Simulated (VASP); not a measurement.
AlFe:

```
Al Fe
1.0
     2.93382    0.00000    0.00000
     0.00000    2.93382    0.00000
     0.00000    0.00000    2.93382
Al Fe
1 1
Direct
  0.00000 0.00000 0.00000
  0.50000 0.50000 0.50000
```

| Item | Value |
| --- | --- |
| Program | VASP 6.6.1 |
| Task | relaxation of cell and atoms |
| Functional | PBEsol |
| Potentials or basis | VASP PAW PBE potentials, release 64 (Al, Fe) |
| Cutoff | 600 eV |
| k mesh | 6 × 6 × 6, shifted |
| Occupations | fermi-dirac, width 0.1 eV |
| Spin | no spin polarisation |
| Hubbard terms | Fe d U = 6.0 eV |

At the start: pressure -13.9 GPa; volume 12.63 Å³/atom.

Question: How do energy, volume and symmetry change on relaxing?

Answer: Over 3 steps the energy falls by 56.3 meV/atom and the volume is 11.43 Å³/atom (-9.5 %); space group Pm-3m (No. 221, to 0.1 Å) before and after.

Step by step:
| step | energy change (eV) | largest force (eV/Å) | pressure (GPa) | volume (Å³) |
| --- | --- | --- | --- | --- |
| 1 | 0.0000 | 0.0000 | -13.88 | 25.25 |
| 2 | -0.0649 | 0.0000 | 11.49 | 21.46 |
| 3 | -0.1126 | 0.0000 | -0.01 | 22.86 |

Final structure:
```yaml
crystal:
  lattice:
    - [2.83790, 0.00000, 0.00000]
    - [0.00000, 2.83790, 0.00000]
    - [0.00000, 0.00000, 2.83790]
  atoms:
    - { symbol: Al, position: [0.00000, 0.00000, 0.00000] }
    - { symbol: Fe, position: [0.50000, 0.50000, 0.50000] }
```

Caveat: the PAW data sets were made with another functional, which shifts forces and pressure a little; the run has no spin polarisation; U without spin polarisation on a metal has little footing; the U is typed as a test and isn't derived for this compound.

The PBEsol+U cell relaxation behind this (2 atoms in its input) took 13 s on one MPI rank of AMD EPYC 7R43 (Zen 3). The command was `mpirun -np 1 vasp_std > vasp.out`. The host was shared with other jobs.
